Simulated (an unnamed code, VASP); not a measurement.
Two plane-wave programs on ZnSe

```xyz
2
Lattice="0.0003 2.8334 2.8347 2.8301 0.0006 2.8345 2.8303 2.8335 0.0004" Properties=species:S:1:pos:R:3 pbc="T T T"
Zn   -0.0001    0.0000   -0.0001
Se    4.2456    4.2507    4.2523
```

Change from the starting cell: cell sheared at random, sigma 0.06, atoms nudged by 0.01 Å; relaxed back.

Alike in both runs: functional r2SCAN; k mesh 8 × 8 × 8; occupations gaussian, width 0.05 eV; no spin polarisation.

The unnamed code relaxed the structure, and its values are those at the end. VASP's run is a single point on that final structure, the one shown.

|  | VASP | unnamed code |
| --- | --- | --- |
| version | VASP 6.6.1 | unnamed code |
| potentials or method | VASP PAW PBE potentials, release 64 (Zn, Se), cutoff 550 eV | scalar-relativistic, plane waves, PAW |
| valence electrons in the cell | 18 | 28 |

|  | VASP | unnamed code | unnamed code less VASP |
| --- | --- | --- | --- |
| gap on the k mesh at the Fermi level (eV) | 1.87 | 1.87 | -0.004 |
| least direct gap on the mesh (eV) | 1.87 | 1.87 | -0.004 |
| pressure (GPa) | 0.1 | 0.0 | -0.08 |

VASP's potentials were made for PBE, not for r2SCAN. VASP's potentials hold 18 valence electrons a cell and the unnamed code's 28, so a difference there can come from the potentials and not from the codes.

Cost of the runs:

- unnamed code: 185 s of wall time on 2 threads of an AMD EPYC 7R43 (Zen 3), started by `dft run input.yaml --threads 2 --pin off --max-ram 5120MiB --backend cpu --events-out ev --progress --plain --runs-dir out`.

Each run was timed once on a shared host, so it is rough. The unnamed code's time covers its whole relaxation, of 6 steps. The unnamed code was a development build.
